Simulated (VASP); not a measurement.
# SiNi2: single point with PBEsol

The system is SiNi2.

```
CELL_PARAMETERS angstrom
3.86846 0.00000 0.00000
0.00000 4.91699 0.00000
1.93423 0.00000 3.35019
ATOMIC_POSITIONS crystal
Si 0.33333 0.25000 0.33333
Si 0.66667 0.75000 0.66667
Ni 0.00000 0.00000 0.00000
Ni 0.00000 0.50000 0.00000
Ni 0.33333 0.75000 0.33333
Ni 0.66667 0.25000 0.66667
```

| Property | Result |
| --- | --- |
| Program | VASP 6.6.1 |
| Task | single point |
| Functional | PBEsol |
| Potentials or basis | VASP PAW PBE potentials, release 64 (Si, Ni) |
| Cutoff | 520 eV |
| k mesh | 9 × 7 × 10 |
| Occupations | gaussian, width 0.1 eV |
| Spin | no spin polarisation |
| Dipole correction | no |
| Further INCAR settings | ALGO = Fast; EDIFF = 1e-06; NBANDS = 33; ISYM = 0 |

```json
{
  "Pressure": "0.1 GPa",
  "Largest force": "0.005 eV/Å",
  "Band gap on the k mesh": "zero (bands 24 and 25 overlap by 3.33 eV)"
}
```

Forces in eV/Å, atoms in the order of the input:
```
Si   0.002  0.000  0.001
Si  -0.002  0.000 -0.001
Ni   0.000  0.000  0.000
Ni   0.000  0.000  0.000
Ni   0.004  0.000 -0.003
Ni  -0.004  0.000  0.003
```

Stress tensor (GPa, compression positive):
```
 0.23  0.00  0.01
 0.00 -0.07  0.00
 0.01  0.00  0.27
```

Levels at points of the mesh, in eV from the Fermi level:
| k point | band 21 | band 22 | band 23 | band 24 | band 25 | band 26 | band 27 | band 28 |
| --- | --- | --- | --- | --- | --- | --- | --- | --- |
| (0.00, 0.00, 0.00) | -0.64 | -0.64 | 0.14 | 2.75 | 2.76 | 2.76 | 2.89 | 2.89 |
| (0.00, 0.00, 0.50) | -1.37 | -1.24 | -1.03 | -0.70 | -0.57 | 1.22 | 1.87 | 3.02 |

Wall time 12 min on 1 thread of Intel Xeon 8259CL, with other jobs on the host, peak memory 0.58 GiB.

Caveat: the PAW data sets were made with another functional, which shifts forces and pressure a little. Spin polarisation is off, so any magnetic state and its effect on volume and gap are missing.
